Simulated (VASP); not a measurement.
Crystal: B2As3.

```
CELL_PARAMETERS angstrom
3.79556 0.00000 0.00000
-1.89778 3.28705 0.00000
0.00000 0.00000 5.90528
ATOMIC_POSITIONS crystal
B 0.33333 0.66667 0.24500
B 0.66667 0.33333 0.75500
As 0.00000 0.00000 0.00000
As 0.33333 0.66667 0.64500
As 0.66667 0.33333 0.35500
```

| Item | Value |
| --- | --- |
| Program | VASP 6.6.1 |
| Task | relaxation of cell and atoms |
| Functional | PBE |
| Potentials or basis | VASP PAW PBE potentials, release 64 (B, As) |
| Cutoff | 600 eV |
| k mesh | 6 × 6 × 4 |
| Occupations | gaussian, width 0.1 eV |
| Spin | no spin polarisation |

At the start: pressure 0.8 GPa; volume 14.74 Å³/atom.

Q: How do energy, volume and symmetry change on relaxing?

A: Over 63 steps the energy falls by 475.7 meV/atom and the volume is 15.15 Å³/atom (+2.8 %); space group P-3m1 (No. 164, to 0.1 Å) before and after.

Step by step:
```
step  energy change (eV)  largest force (eV/Å)  pressure (GPa)  volume (Å³)
   1              0.0000                0.7287            0.77        73.68
   3             -0.3201                0.0284           -2.98        76.54
   5             -0.4816                0.9624            5.67        86.15
   7             -0.7022                0.5644            0.19        96.18
   9             -0.7367                0.5005           -1.99       101.70
  11             -0.8263                0.6930           -2.32       104.85
  13             -0.8359                0.9146           -1.42       107.94
  15             -0.9246                0.6450           -0.04       104.27
  17             -0.9832                0.5865            1.08       103.55
  19             -1.2088                0.3504           -4.00       111.88
  21             -1.2625                0.3064           -3.84       112.14
  23             -1.3790                0.1281           -3.16       113.21
  25             -1.4029                0.1308           -2.37       111.96
  27             -1.4305                0.1868           -0.01       108.25
  29             -1.4720                0.2318            0.02       105.83
  31             -1.4878                0.3840            0.18       103.49
  33             -1.5297                0.3094           -1.21       103.41
  35             -1.5552                0.0764           -3.34       103.12
  37             -1.5800                0.0143           -3.37       101.80
  39             -1.6357                0.6304           -4.43        96.60
  41             -1.8167                0.7927           -2.81        88.38
  43             -0.8623                0.8417           33.21        57.24
  45             -2.0552                0.5513            6.52        74.37
  47             -2.1329                0.1243            8.36        69.81
  49             -2.2872                0.2820            2.36        72.84
  51             -2.3187                0.5624           -1.41        75.13
  53             -2.3616                0.2523           -0.61        74.97
  55             -2.3624                0.1323            0.20        74.81
  57             -2.3669                0.2022           -0.13        74.87
  59             -2.3740                0.0532            0.92        74.69
  61             -2.3780                0.0695           -0.19        75.76
  63             -2.3784                0.0364           -0.04        75.76
```

Final structure:
```yaml
crystal:
  lattice:
    - [3.32708, 0.00000, 0.00000]
    - [-1.66354, 2.88134, 0.00000]
    - [0.00000, 0.00000, 7.90284]
  atoms:
    - { symbol: B, position: [0.33333, 0.66667, 0.20371] }
    - { symbol: B, position: [0.66667, 0.33333, 0.79629] }
    - { symbol: As, position: [0.00000, 0.00000, 0.00000] }
    - { symbol: As, position: [0.33333, 0.66667, 0.68562] }
    - { symbol: As, position: [0.66667, 0.33333, 0.31438] }
```

Caveat: a cell axis changed by over 15 % at a fixed basis, so the end point is rough; this functional lacks dispersion, which binds layers or chains, so the pressure and a relaxed spacing across them are unreliable; an odd number of electrons without spin polarisation forces a metal; a magnetic or distorted state may lie lower.

Cost: the PBE cell relaxation behind this (5 atoms in its input) needed 17 min (wall time) on one MPI rank of Intel Xeon Platinum 8488C (Sapphire Rapids). The command was `mpirun -np 1 vasp_std > vasp.out`. The host was shared with other jobs, which can slow a run.
